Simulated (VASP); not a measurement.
# Be4PPd (F-43m) in VASP: single point with PBE

Aim: the single point of Be4PPd with PBE.

All numbers are computed with VASP 6.6.1; they aren't measurements. Logs are shortened: lines on timing, memory, paths and dates and some standing lists are left out, and cuts for length are marked.

## Step 1: The cell of the first run

Symmetry: F-43m, No. 216, cubic system. The conventional cell has a = 6.213 Å, b = 6.213 Å, c = 6.213 Å, α = 90.00°, β = 90.00°, γ = 90.00°. Within 2.9 Å of Be (site symmetry 3m) lie 6 Be at 2.20 Å and 3 P at 2.58 Å and 3 Pd at 2.58 Å. Within 3.4 Å of P (site symmetry -43m) lie 12 Be at 2.58 Å and 4 Pd at 2.69 Å. Within 3.4 Å of Pd (site symmetry -43m) lie 12 Be at 2.58 Å and 4 P at 2.69 Å.

The cell was generated, and may not be a known phase.

## Step 2: Single point, PBE

Contents of INCAR:

```
SYSTEM = Be4PPd
ALGO = Normal
EDIFF = 1E-6
ENCUT = 600
GGA = PE
GGA_COMPAT = .FALSE.
ISIF = 2
ISMEAR = 0
LASPH = .TRUE.
LCHARG = .TRUE.
LELF = .TRUE.
LREAL = .FALSE.
LVHAR = .TRUE.
LWAVE = .FALSE.
NBANDS = 20
NELM = 120
PREC = Accurate
SIGMA = 0.1
```

Contents of KPOINTS:

```
k-points
0
G
  6 6 6
  0 0 0
```

Contents of POSCAR:

```
Be4PPd
1.0
    0.0000000000      3.1066826500      3.1066826500
    3.1066826500      0.0000000000      3.1066826500
    3.1066826500      3.1066826500      0.0000000000
Be P Pd
4 1 1
Direct
    0.6249476700      0.1251570000      0.6249476700
    0.6249476700      0.6249476700      0.6249476700
    0.1251570000      0.6249476700      0.6249476700
    0.6249476700      0.6249476700      0.1251570000
    0.2500000000      0.2500000000      0.2500000000
    0.0000000000      0.0000000000      0.0000000000
```

Potentials or basis: VASP PAW PBE potentials, release 64 (Be, P, Pd).

Launch:

```
$ cat potpaw_PBE.64/Be/POTCAR potpaw_PBE.64/P/POTCAR potpaw_PBE.64/Pd/POTCAR > POTCAR
$ mpirun -np 1 vasp_std > vasp.out
```

OUTCAR:

```text
SYSTEM = Be4PPd
   EDIFF = 1E-6
   ENCUT = 600
   GGA = PE
   ISIF = 2
   ISMEAR = 0
   LASPH = .TRUE.
   LREAL = .FALSE.
   NELM = 120
   PREC = Accurate

 ion  position               nearest neighbor table
   1  0.625  0.125  0.625-   2 2.20   3 2.20   4 2.20   3 2.20   4 2.20   2 2.20   5 2.58   5 2.58
                             5 2.58   6 2.58   6 2.58   6 2.58
   2  0.625  0.625  0.625-   1 2.20   3 2.20   4 2.20   3 2.20   1 2.20   4 2.20   5 2.58   5 2.58
                             5 2.58   6 2.58   6 2.58   6 2.58
   3  0.125  0.625  0.625-   1 2.20   2 2.20   4 2.20   1 2.20   4 2.20   2 2.20   5 2.58   5 2.58
                             5 2.58   6 2.58   6 2.58   6 2.58
   4  0.625  0.625  0.125-   1 2.20   2 2.20   3 2.20   1 2.20   3 2.20   2 2.20   5 2.58   5 2.58
                             5 2.58   6 2.58   6 2.58   6 2.58
   5  0.250  0.250  0.250-   1 2.58   3 2.58   3 2.58   4 2.58   1 2.58   4 2.58   2 2.58   2 2.58
                             2 2.58   1 2.58   3 2.58   4 2.58   6 2.69   6 2.69   6 2.69   6 2.69
   6  0.000  0.000  0.000-   1 2.58   3 2.58   4 2.58   2 2.58   2 2.58   2 2.58   1 2.58   4 2.58
                             3 2.58   1 2.58   3 2.58   4 2.58   5 2.69   5 2.69   5 2.69   5 2.69

  LATTYP: Found a face centered cubic cell.
 ALAT       =     6.2133653000

  Lattice vectors:

 A1 = (   0.0000000000,   3.1066826500,   3.1066826500)
 A2 = (   3.1066826500,   0.0000000000,   3.1066826500)
 A3 = (   3.1066826500,   3.1066826500,   0.0000000000)

Analysis of symmetry for initial positions (statically):
=====================================================================
 Subroutine PRICEL returns:
 Original cell was already a primitive cell.

 Routine SETGRP: Setting up the symmetry group for a
 face centered cubic supercell.

 Subroutine GETGRP returns: Found 24 space group operations
 (whereof 24 operations were pure point group operations)
 out of a pool of 48 trial point group operations.

The static configuration has the point symmetry T_d .

Analysis of symmetry for dynamics (positions and initial velocities):
=====================================================================
 Subroutine PRICEL returns:
 Original cell was already a primitive cell.

 Routine SETGRP: Setting up the symmetry group for a
 face centered cubic supercell.

 Subroutine GETGRP returns: Found 24 space group operations
 (whereof 24 operations were pure point group operations)
 out of a pool of 48 trial point group operations.

The dynamic configuration has the point symmetry T_d .

 Subroutine INISYM returns: Found 24 space group operations
 (whereof 24 operations are pure point group operations),
 and found     1 'primitive' translations

----------------------------------------------------------------------------------------

                                     Primitive cell

  volume of cell :      59.9682

  direct lattice vectors                    reciprocal lattice vectors
     0.000000000  3.106682650  3.106682650    -0.160943378  0.160943378  0.160943378
     3.106682650  0.000000000  3.106682650     0.160943378 -0.160943378  0.160943378
     3.106682650  3.106682650  0.000000000     0.160943378  0.160943378 -0.160943378

  length of vectors
     4.393512738  4.393512738  4.393512738     0.278762108  0.278762108  0.278762108

  position of ions in fractional coordinates (direct lattice)
     0.624947670  0.125157000  0.624947670
     0.624947670  0.624947670  0.624947670
     0.125157000  0.624947670  0.624947670
     0.624947670  0.624947670  0.125157000
     0.250000000  0.250000000  0.250000000
     0.000000000  0.000000000  0.000000000

  ion indices of the primitive-cell ions
   primitive index   ion index
                 1           1
                 2           2
                 3           3
                 4           4
                 5           5
                 6           6

----------------------------------------------------------------------------------------

 KPOINTS: k-points

Automatic generation of k-mesh.
 Grid dimensions read from file:
 generate k-points for:    6    6    6

 Generating k-lattice:

  Cartesian coordinates                     Fractional coordinates (reciprocal lattice)
    -0.026823896  0.026823896  0.026823896     0.166666667  0.000000000  0.000000000
     0.026823896 -0.026823896  0.026823896     0.000000000  0.166666667  0.000000000
     0.026823896  0.026823896 -0.026823896     0.000000000  0.000000000  0.166666667

  Length of vectors
     0.046460351  0.046460351  0.046460351

  Shift w.r.t. Gamma in fractional coordinates (k-lattice)
     0.000000000  0.000000000  0.000000000

 Subroutine IBZKPT returns following result:
 ===========================================

 Found     16 irreducible k-points:

 Following reciprocal coordinates:
            Coordinates               Weight
  0.000000  0.000000  0.000000      1.000000
  0.166667  0.000000  0.000000      8.000000
  0.333333  0.000000  0.000000      8.000000
  0.500000  0.000000  0.000000      4.000000
  0.166667  0.166667  0.000000      6.000000
  0.333333  0.166667  0.000000     24.000000
[... 8 lines left out ...]
 -0.333333  0.333333  0.166667     24.000000
 -0.333333  0.500000  0.166667     12.000000
   k-points           NKPTS =     16   k-points in BZ     NKDIM =     16   number of bands    NBANDS=     20
   number of dos      NEDOS =    301   number of ions     NIONS =      6
   total plane-waves  NPLWV =  46656
   dimension x,y,z NGX =    36 NGY =   36 NGZ =   36
   dimension x,y,z NGXF=    72 NGYF=   72 NGZF=   72
   ions per type =               4   1   1
   NGX,Y,Z   is equivalent  to a cutoff of  13.62, 13.62, 13.62 a.u.
   NGXF,Y,Z  is equivalent  to a cutoff of  27.24, 27.24, 27.24 a.u.
 SYSTEM =  Be4PPd
   PREC   = accura    normal or accurate (medium, high low for compatibility)
   ISTART =      0    job   : 0-new  1-cont  2-samecut
   ICHARG =      2    charge: 1-file 2-atom 10-const
   ISPIN  =      1    spin polarized calculation?
   LNONCOLLINEAR =      F non collinear calculations
   LSORBIT =      F    spin-orbit coupling
   LASPH  =      T    aspherical Exc in radial PAW
   ENCUT  =  600.0 eV  44.10 Ry    6.64 a.u.   8.77  8.77  8.77*2*pi/ulx,y,z
   NELM   =    120;   NELMIN=  2; NELMDL= -5     # of ELM steps
   EDIFF  = 0.1E-05   stopping-criterion for ELM
   LREAL  =      F    real-space projection
   EDIFFG = 0.1E-04   stopping-criterion for IOM
   NSW    =      0    number of steps for IOM
   IBRION =     -1    ionic relax: 0-MD 1-quasi-New 2-CG
   NFREE  =      0    steps in history (QN), initial steepest desc. (CG)
   ISIF   =      2    stress and relaxation
   ISYM   =      2    0-nonsym 1-usesym 2-fastsym
   POTIM  = 0.5000    time-step for ionic-motion
   TEBEG  =    0.0;   TEEND  =   0.0 temperature during run
   PSTRESS=    0.0 pullay stress
   NELECT =      23.0000    total number of electrons
   NUPDOWN=      -1.0000    fix difference up-down
   EMIN   =  10.00;   EMAX   =-10.00  energy-range for DOS
   EFERMI =   0.00;   METHOD = LEGACY
   ISMEAR =     0;   SIGMA  =   0.10  broadening in eV -4-tet -1-fermi 0-gaus
   EFERMI_NEDOS =   21; number of points for ismear=-14 and -15
   IALGO  =     38    algorithm
   IMIX   =      4    mixing-type and parameters
     AMIX     =   0.40;   BMIX     =  1.00
     AMIX_MAG =   1.60;   BMIX_MAG =  1.00
  volume/ion in A,a.u.               =       9.99        67.45
  Fermi-wavevector in a.u.,A,eV,Ry     =   1.189444  2.247723 19.249200  1.414776
  Thomas-Fermi vector in A             =   2.325551
   LORBIT       =      0    0 simple, 1 ext, 2 COOP (PROOUT), +10 PAW based schemes
   GGA     = PE    functional components
   LHFCALC =     F    Hartree Fock is set to
   AEXX    =    0.0000 exact exchange contribution
   IVDW    =     0    specifies the selected vdW correction
   LEPSILON=     F    determine dielectric tensor
   LRPA    =     F    only Hartree local field effects (RPA)
 non-spin polarized calculation
 Gauss-broadening in eV      SIGMA  =   0.10
  energy-cutoff  :      600.00
  volume of cell :       59.97
 maximum number of plane-waves:      2012
   NGX = 17   NGY = 17   NGZ = 17

 number of electron      22.9999999 magnetization

 Free energy of the ion-electron system (eV)
  ---------------------------------------------------
  ext. energy  EPLUGINS =         0.00000000
  ---------------------------------------------------
  free energy    TOTEN  =       -25.59802692 eV

  energy without entropy =      -25.57652263  energy(sigma->0) =      -25.58727478

 E-fermi :   9.3090     XC(G=0): -11.5131

 val. band max:        9.2989191758   @ k =  -0.3333   0.1667   0.0000
 cond. band min:       9.3109764498   @ k =   0.3333   0.0000   0.0000
 fundamental gap:      0.0120572741
 Fermi energy:         9.3090078122

 k-point     1 :       0.0000    0.0000    0.0000
  band No.  band energies     occupation
      1      -4.4167      2.00000
      2       2.7860      2.00000
      3       2.7860      2.00000
      4       2.7860      2.00000
      5       4.2421      2.00000
      6       4.2421      2.00000
[... 12 lines left out ...]
     19      13.3845      0.00000
     20      15.3149      0.00000

 k-point     2 :       0.1667    0.0000    0.0000
  band No.  band energies     occupation
      1      -4.2069      2.00000
      2       1.9225      2.00000
      3       2.8361      2.00000
      4       2.8361      2.00000
      5       4.2589      2.00000
      6       4.2589      2.00000
[... 12 lines left out ...]
     19      14.3118      0.00000
     20      16.6940      0.00000
[... 281 lines left out ...]
      3       1.4917      2.00000
      4       2.4522      2.00000
      5       3.6741      2.00000
      6       4.7355      2.00000
[... 12 lines left out ...]
     19      16.2193      0.00000
     20      17.1566      0.00000

 k-point    16 :      -0.3333    0.5000    0.1667
  band No.  band energies     occupation
      1      -2.8923      2.00000
      2       0.6267      2.00000
      3       1.7417      2.00000
      4       1.9279      2.00000
      5       3.6405      2.00000
      6       4.7320      2.00000
[... 12 lines left out ...]
     19      16.1816      0.00000
     20      16.5441      0.00000

------------------------ aborting loop because EDIFF is reached ----------------------------------------

  FORCE on cell =-STRESS in cart. coord.  units (eV):
  Direction    XX          YY          ZZ          XY          YZ          ZX
  --------------------------------------------------------------------------------------
  -------------------------------------------------------------------------------------
  Total        1.1682530      1.1682530      1.1682530      0.0000000      0.0000000      0.0000000
  in kB       31.2123762     31.2123762     31.2123762      0.0000000      0.0000000      0.0000000
  external PRESSURE =      31.2123762 kB  Pullay stress =       0.0000000 kB

 VOLUME and BASIS-vectors are now :
 -----------------------------------------------------------------------------
  energy-cutoff  :      600.00
  volume of cell :       59.97
      direct lattice vectors                 reciprocal lattice vectors
     0.000000000  3.106682650  3.106682650    -0.160943378  0.160943378  0.160943378
     3.106682650  0.000000000  3.106682650     0.160943378 -0.160943378  0.160943378
     3.106682650  3.106682650  0.000000000     0.160943378  0.160943378 -0.160943378

 POSITION                                       TOTAL-FORCE (eV/Angst)
 -----------------------------------------------------------------------------------
      2.33034      3.88303      2.33034        -0.051937      0.051937     -0.051937
      3.88303      3.88303      3.88303         0.051937      0.051937      0.051937
      3.88303      2.33034      2.33034         0.051937     -0.051937     -0.051937
      2.33034      2.33034      3.88303        -0.051937     -0.051937      0.051937
      1.55334      1.55334      1.55334         0.000000      0.000000      0.000000
      0.00000      0.00000      0.00000         0.000000      0.000000      0.000000
 -----------------------------------------------------------------------------------
    total drift:                                0.000001      0.000001      0.000001

  FREE ENERGIE OF THE ION-ELECTRON SYSTEM (eV)
  ---------------------------------------------------
  free  energy   TOTEN  =       -25.5980269234 eV

  energy  without entropy=      -25.5765226348  energy(sigma->0) =      -25.58727478
```

It took 24 s on 1 thread of Intel Xeon 8481C, shared host; peak memory 0.21 GiB.

Results:

* Free energy: -25.5980 eV
* Pressure: 3.1 GPa
* Largest force: 0.090 eV/Å
* Band gap on the k mesh: zero (an odd number of electrons rules out a gap without spin polarisation)

Forces on the atoms (eV/Å):
```
Be  -0.052  0.052 -0.052
Be   0.052  0.052  0.052
Be   0.052 -0.052 -0.052
Be  -0.052 -0.052  0.052
P    0.000  0.000  0.000
Pd   0.000  0.000  0.000
```

Caveat: the cell stands under pressure.
